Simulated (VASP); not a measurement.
# BRu4 (I4/m) in VASP: further runs

Runs on BRu4. Level: PBE. Tasks: single point.

All numbers are computed with VASP 6.6.1; they aren't measurements. Logs are shortened: lines on timing, memory, paths and dates and some standing lists are left out, and cuts for length are marked.

**1. The cell of the first run**

It takes space group I4/m (No. 87, tetragonal). Conventional cell: a = 6.689 Å, b = 6.689 Å, c = 2.729 Å, α = 90.00°, β = 90.00°, γ = 90.00°. B (site symmetry 4/m) has 8 Ru at 2.30 Å and 2 B at 2.73 Å within 3.0 Å. Ru (site symmetry m) has 2 B at 2.30 Å and 10 Ru at 2.62 to 2.73 Å within 3.0 Å.

**2. Single point, PBE**

INCAR

```
SYSTEM = BRu4
  ALGO = Normal
  EDIFF = 1E-6
  ENCUT = 500
  GGA = PE
  GGA_COMPAT = .FALSE.
  ISIF = 2
  ISMEAR = 0
  LASPH = .TRUE.
  LCHARG = .FALSE.
  LREAL = .FALSE.
  LWAVE = .FALSE.
  NBANDS = 38
  NELM = 120
  PREC = Accurate
  SIGMA = 0.1
```

KPOINTS

```
k-points
0
G
  6 6 6
  0 0 0
```

POSCAR

```
BRu4
1.0
   -3.3442553105      3.3442553105      1.3643068263
    3.3442553105     -3.3442553105      1.3643068263
    3.3442553105      3.3442553105     -1.3643068263
B Ru
1 4
Direct
    0.0000000000      0.0000000000      0.0000000000
    0.4207808668      0.2348900792      0.6556709461
    0.7651099208      0.4207808668      0.1858907876
    0.2348900792      0.5792191332      0.8141092124
    0.5792191332      0.7651099208      0.3443290539
```

Potentials or basis: VASP PAW PBE potentials, release 64 (B, Ru_pv).

Command:

```bash
> cat potpaw_PBE.64/B/POTCAR potpaw_PBE.64/Ru_pv/POTCAR > POTCAR
> mpirun -np 1 vasp_std > vasp.out
```

OUTCAR:

```text
SYSTEM = BRu4
   EDIFF = 1E-6
   ENCUT = 500
   GGA = PE
   ISIF = 2
   ISMEAR = 0
   LASPH = .TRUE.
   LREAL = .FALSE.
   NELM = 120
   PREC = Accurate

 ion  position               nearest neighbor table
   1  0.000  0.000  0.000-   2 2.30   5 2.30   5 2.30   2 2.30   3 2.30   4 2.30   4 2.30   3 2.30

   2  0.421  0.235  0.656-   1 2.30   1 2.30   3 2.62   4 2.62   5 2.67   5 2.67   4 2.71   4 2.71
                             3 2.71   3 2.71   5 3.32
   3  0.765  0.421  0.186-   1 2.30   1 2.30   2 2.62   5 2.62   4 2.67   4 2.67   5 2.71   5 2.71
                             2 2.71   2 2.71   4 3.32
   4  0.235  0.579  0.814-   1 2.30   1 2.30   5 2.62   2 2.62   3 2.67   3 2.67   2 2.71   2 2.71
                             5 2.71   5 2.71   3 3.32
   5  0.579  0.765  0.344-   1 2.30   1 2.30   4 2.62   3 2.62   2 2.67   2 2.67   3 2.71   3 2.71
                             4 2.71   4 2.71   2 3.32

  LATTYP: Found a body centered tetragonal cell.
 ALAT       =     6.6885106210
 C/A-ratio  =     0.4079553442

  Lattice vectors:

 A1 = (  -3.3442553105,   3.3442553105,   1.3643068263)
 A2 = (   3.3442553105,  -3.3442553105,   1.3643068263)
 A3 = (   3.3442553105,   3.3442553105,  -1.3643068263)

Analysis of symmetry for initial positions (statically):
=====================================================================
 Subroutine PRICEL returns:
 Original cell was already a primitive cell.

 Routine SETGRP: Setting up the symmetry group for a
 body centered tetragonal supercell.

 Subroutine GETGRP returns: Found  8 space group operations
 (whereof  8 operations were pure point group operations)
 out of a pool of 16 trial point group operations.

The static configuration has the point symmetry C_4h.

Analysis of symmetry for dynamics (positions and initial velocities):
=====================================================================
 Subroutine PRICEL returns:
 Original cell was already a primitive cell.

 Routine SETGRP: Setting up the symmetry group for a
 body centered tetragonal supercell.

 Subroutine GETGRP returns: Found  8 space group operations
 (whereof  8 operations were pure point group operations)
 out of a pool of 16 trial point group operations.

The dynamic configuration has the point symmetry C_4h.

 Subroutine INISYM returns: Found  8 space group operations
 (whereof  8 operations are pure point group operations),
 and found     1 'primitive' translations

[... 96 lines left out ...]
   LSORBIT =      F    spin-orbit coupling
   LASPH  =      T    aspherical Exc in radial PAW
   ENCUT  =  500.0 eV  36.75 Ry    6.06 a.u.   8.97  8.97  8.97*2*pi/ulx,y,z
   NELM   =    120;   NELMIN=  2; NELMDL= -5     # of ELM steps
   EDIFF  = 0.1E-05   stopping-criterion for ELM
   LREAL  =      F    real-space projection
[... 7 lines left out ...]
   TEBEG  =    0.0;   TEEND  =   0.0 temperature during run
   PSTRESS=    0.0 pullay stress
   NELECT =      59.0000    total number of electrons
   NUPDOWN=      -1.0000    fix difference up-down
   EMIN   =  10.00;   EMAX   =-10.00  energy-range for DOS
   EFERMI =   0.00;   METHOD = LEGACY
   ISMEAR =     0;   SIGMA  =   0.10  broadening in eV -4-tet -1-fermi 0-gaus
   EFERMI_NEDOS =   21; number of points for ismear=-14 and -15
   IALGO  =     38    algorithm
   IMIX   =      4    mixing-type and parameters
     AMIX     =   0.40;   BMIX     =  1.00
     AMIX_MAG =   1.60;   BMIX_MAG =  1.00
  volume/ion in A,a.u.               =      12.21        82.38
  Fermi-wavevector in a.u.,A,eV,Ry     =   1.618708  3.058915 35.650201  2.620216
  Thomas-Fermi vector in A             =   2.712927
   LORBIT       =      0    0 simple, 1 ext, 2 COOP (PROOUT), +10 PAW based schemes
   GGA     = PE    functional components
   LHFCALC =     F    Hartree Fock is set to
   AEXX    =    0.0000 exact exchange contribution
   IVDW    =     0    specifies the selected vdW correction
   LEPSILON=     F    determine dielectric tensor
   LRPA    =     F    only Hartree local field effects (RPA)
 non-spin polarized calculation
 Gauss-broadening in eV      SIGMA  =   0.10
  energy-cutoff  :      500.00
  volume of cell :       61.03
 maximum number of plane-waves:      1562
   NGX = 17   NGY = 17   NGZ = 17

 number of electron      59.0000008 magnetization

 Free energy of the ion-electron system (eV)
  ---------------------------------------------------
  ext. energy  EPLUGINS =         0.00000000
  ---------------------------------------------------
  free energy    TOTEN  =       -43.82043244 eV

  energy without entropy =      -43.80155699  energy(sigma->0) =      -43.81099472

 E-fermi :  12.3188     XC(G=0): -13.9193

 val. band max:       12.3167956216   @ k =  -0.1667   0.3333   0.0000
 cond. band min:      12.3325438300   @ k =  -0.1667   0.3333   0.1667
 fundamental gap:      0.0157482084
 Fermi energy:        12.3187697383

 k-point     1 :       0.0000    0.0000    0.0000
  band No.  band energies     occupation
      1     -31.2626      2.00000
      2     -31.0696      2.00000
      3     -30.9794      2.00000
      4     -30.9794      2.00000
      5     -30.6135      2.00000
      6     -30.4851      2.00000
[... 973 lines left out ...]
     37      17.6972      0.00000
     38      18.0496      0.00000

 [... further k-points ...]

------------------------ aborting loop because EDIFF is reached ----------------------------------------

  FORCE on cell =-STRESS in cart. coord.  units (eV):
  Direction    XX          YY          ZZ          XY          YZ          ZX
  --------------------------------------------------------------------------------------
  -------------------------------------------------------------------------------------
  Total       -0.1340171     -0.1340171      1.0143203     -0.0000001      0.0000000     -0.0000000
  in kB       -3.5180324     -3.5180324     26.6265454     -0.0000018      0.0000000     -0.0000000
  external PRESSURE =       6.5301602 kB  Pullay stress =       0.0000000 kB

 VOLUME and BASIS-vectors are now :
 -----------------------------------------------------------------------------
  energy-cutoff  :      500.00
  volume of cell :       61.03
      direct lattice vectors                 reciprocal lattice vectors
    -3.344255310  3.344255310  1.364306826     0.000000000  0.149510116  0.366486475
     3.344255310 -3.344255310  1.364306826     0.149510116  0.000000000  0.366486475
     3.344255310  3.344255310 -1.364306826     0.149510116  0.149510116  0.000000000

 POSITION                                       TOTAL-FORCE (eV/Angst)
 -----------------------------------------------------------------------------------
      0.00000      0.00000      0.00000         0.000000     -0.000000      0.000000
      1.57106      2.81440     -0.00000        -0.266884     -0.051634      0.000000
     -0.52986      1.77319      1.36431        -0.051634      0.266884     -0.000000
      3.87411      1.57106      0.00000         0.051634     -0.266884     -0.000000
      1.77319      0.52986      1.36431         0.266884      0.051634     -0.000000
 -----------------------------------------------------------------------------------
    total drift:                                0.000000      0.000000     -0.000000

  FREE ENERGIE OF THE ION-ELECTRON SYSTEM (eV)
  ---------------------------------------------------
  free  energy   TOTEN  =       -43.8204324437 eV

  energy  without entropy=      -43.8015569886  energy(sigma->0) =      -43.81099472
```

OSZICAR:

```text
N       E                     dE             d eps       ncg     rms          rms(c)
DAV:   1     0.690247372180E+03    0.69025E+03   -0.34636E+04  2736   0.165E+03
DAV:   2    -0.253960889985E+02   -0.71564E+03   -0.69459E+03  2910   0.524E+02
DAV:   3    -0.476570615332E+02   -0.22261E+02   -0.21598E+02  3020   0.976E+01
DAV:   4    -0.479678548776E+02   -0.31079E+00   -0.31035E+00  3074   0.105E+01
DAV:   5    -0.479759226539E+02   -0.80678E-02   -0.80674E-02  3276   0.157E+00    0.291E+01
DAV:   6    -0.440167911980E+02    0.39591E+01   -0.16394E+01  2936   0.282E+01    0.568E+00
DAV:   7    -0.438599735063E+02    0.15682E+00   -0.11594E+00  2808   0.712E+00    0.393E+00
DAV:   8    -0.438252400346E+02    0.34733E-01   -0.11396E-01  2934   0.170E+00    0.104E+00
DAV:   9    -0.438205565971E+02    0.46834E-02   -0.15085E-02  2932   0.800E-01    0.289E-01
DAV:  10    -0.438204509959E+02    0.10560E-03   -0.20222E-03  3016   0.367E-01    0.570E-02
DAV:  11    -0.438204269584E+02    0.24038E-04   -0.12137E-04  3612   0.648E-02    0.202E-02
DAV:  12    -0.438204347843E+02   -0.78259E-05   -0.74423E-06  2962   0.190E-02    0.758E-03
DAV:  13    -0.438204329117E+02    0.18726E-05   -0.55368E-07  1692   0.634E-03    0.164E-03
DAV:  14    -0.438204324437E+02    0.46800E-06   -0.11528E-07  1476   0.272E-03
   1 F= -.43820432E+02 E0= -.43810995E+02  d E =-.188755E-01
```

stdout:

```text
POSCAR found type information on POSCAR B Ru
 POSCAR found :  2 types and       5 ions
 scaLAPACK will be used
 LDA part: xc-table for (Slater+PW92), standard interpolation
 POSCAR, INCAR and KPOINTS ok, starting setup
 FFT: planning ... GRIDC
 FFT: planning ... GRID_SOFT
 FFT: planning ... GRID
 WAVECAR not read
 entering main loop
```

Wall time 77 s (1 thread of Intel Xeon 8481C, shared host); peak memory 0.23 GiB.

Results:

| Item | Value |
| --- | --- |
| Free energy | -43.8204 eV |
| Pressure | 0.7 GPa |
| Largest force | 0.272 eV/Å |
| Band gap on the k mesh | zero (an odd number of electrons rules out a gap without spin polarisation) |

Forces on the atoms (eV/Å):
```
B    0.000  0.000  0.000
Ru  -0.267 -0.052  0.000
Ru  -0.052  0.267  0.000
Ru   0.052 -0.267  0.000
Ru   0.267  0.052  0.000
```

Stress tensor (GPa, compression positive):
```
-0.35  0.00  0.00
 0.00 -0.35  0.00
 0.00  0.00  2.66
```

Levels at points of the mesh, in eV from the Fermi level:
| k point | band 26 | band 27 | band 28 | band 29 | band 30 | band 31 | band 32 | band 33 | band 34 | band 35 |
| --- | --- | --- | --- | --- | --- | --- | --- | --- | --- | --- |
| (0.00, 0.00, 0.00) | -1.86 | -1.75 | -1.75 | -1.67 | -0.35 | -0.35 | 0.58 | 0.86 | 1.31 | 2.24 |
| (0.50, 0.00, 0.00) | -1.47 | -0.37 | 0.01 | 0.41 | 0.88 | 1.22 | 1.48 | 1.61 | 2.28 | 2.70 |
| (0.50, 0.50, 0.00) | -1.41 | -1.21 | -1.14 | -1.01 | -0.26 | -0.22 | 0.33 | 0.92 | 0.96 | 1.08 |
| (0.50, 0.50, 0.50) | -2.14 | -1.59 | -1.59 | -0.41 | 0.08 | 0.08 | 1.04 | 1.45 | 1.45 | 1.55 |

Caveat: the k points lie up to 0.41 Å⁻¹ apart, too coarse for converged energies and pressures of a metal.

**3. Single point, PBE, collinear spin, ferromagnetic start**

INCAR

```
SYSTEM = BRu4
ALGO = Normal
EDIFF = 1E-6
ENCUT = 500
GGA = PE
GGA_COMPAT = .FALSE.
ISIF = 2
ISMEAR = 0
ISPIN = 2
LASPH = .TRUE.
LCHARG = .FALSE.
LMAXMIX = 4
LORBIT = 11
LREAL = .FALSE.
LWAVE = .FALSE.
MAGMOM = 0 1 1 1 1
NBANDS = 42
NELM = 200
PREC = Accurate
SIGMA = 0.1
```

KPOINTS is that of step 2.

POSCAR is that of step 2.

Potentials or basis: VASP PAW PBE potentials, release 64 (B, Ru_pv).

Command:

```bash
> cat potpaw_PBE.64/B/POTCAR potpaw_PBE.64/Ru_pv/POTCAR > POTCAR
> mpirun -np 1 vasp_std > vasp.out
```

Run time: 3 min. Hardware: 1 thread of Oxide Virtual Turin-like, shared host; peak memory 0.28 GiB.

The run converged. Its results:

| Quantity | Value |
| --- | --- |
| Free energy | -43.8204 eV |
| Pressure | 0.6 GPa |
| Largest force | 0.272 eV/Å |
| Net moment | 0.00 μB per cell |
| Valence electrons inside the program's atomic spheres | B 1.73; Ru 12.69 |

Forces on the atoms (eV/Å):
```
B    0.000  0.000  0.000
Ru  -0.267 -0.051  0.000
Ru  -0.051  0.267  0.000
Ru   0.051 -0.267  0.000
Ru   0.267  0.051  0.000
```

Stress tensor (GPa, compression positive):
```
-0.38  0.00  0.00
 0.00 -0.38  0.00
 0.00  0.00  2.63
```

Levels at points of the mesh, in eV from the Fermi level:
Spin up:
```tsv
k point	band 26	band 27	band 28	band 29	band 30	band 31	band 32	band 33	band 34	band 35
(0.00, 0.00, 0.00)	-1.86	-1.75	-1.75	-1.67	-0.35	-0.35	0.58	0.86	1.31	2.24
(0.50, 0.00, 0.00)	-1.47	-0.37	0.01	0.41	0.88	1.22	1.48	1.61	2.28	2.70
(0.50, 0.50, 0.00)	-1.41	-1.21	-1.14	-1.01	-0.26	-0.22	0.33	0.92	0.96	1.08
(0.50, 0.50, 0.50)	-2.14	-1.59	-1.59	-0.41	0.08	0.08	1.04	1.45	1.45	1.55
```
Spin down:
| k point | band 26 | band 27 | band 28 | band 29 | band 30 | band 31 | band 32 | band 33 | band 34 | band 35 |
| --- | --- | --- | --- | --- | --- | --- | --- | --- | --- | --- |
| (0.00, 0.00, 0.00) | -1.86 | -1.75 | -1.75 | -1.67 | -0.35 | -0.35 | 0.58 | 0.86 | 1.31 | 2.24 |
| (0.50, 0.00, 0.00) | -1.47 | -0.37 | 0.02 | 0.41 | 0.88 | 1.22 | 1.48 | 1.61 | 2.28 | 2.70 |
| (0.50, 0.50, 0.00) | -1.41 | -1.21 | -1.14 | -1.01 | -0.26 | -0.22 | 0.33 | 0.92 | 0.96 | 1.08 |
| (0.50, 0.50, 0.50) | -2.14 | -1.59 | -1.59 | -0.41 | 0.08 | 0.08 | 1.04 | 1.45 | 1.45 | 1.55 |

Caveat: the k points lie up to 0.41 Å⁻¹ apart.
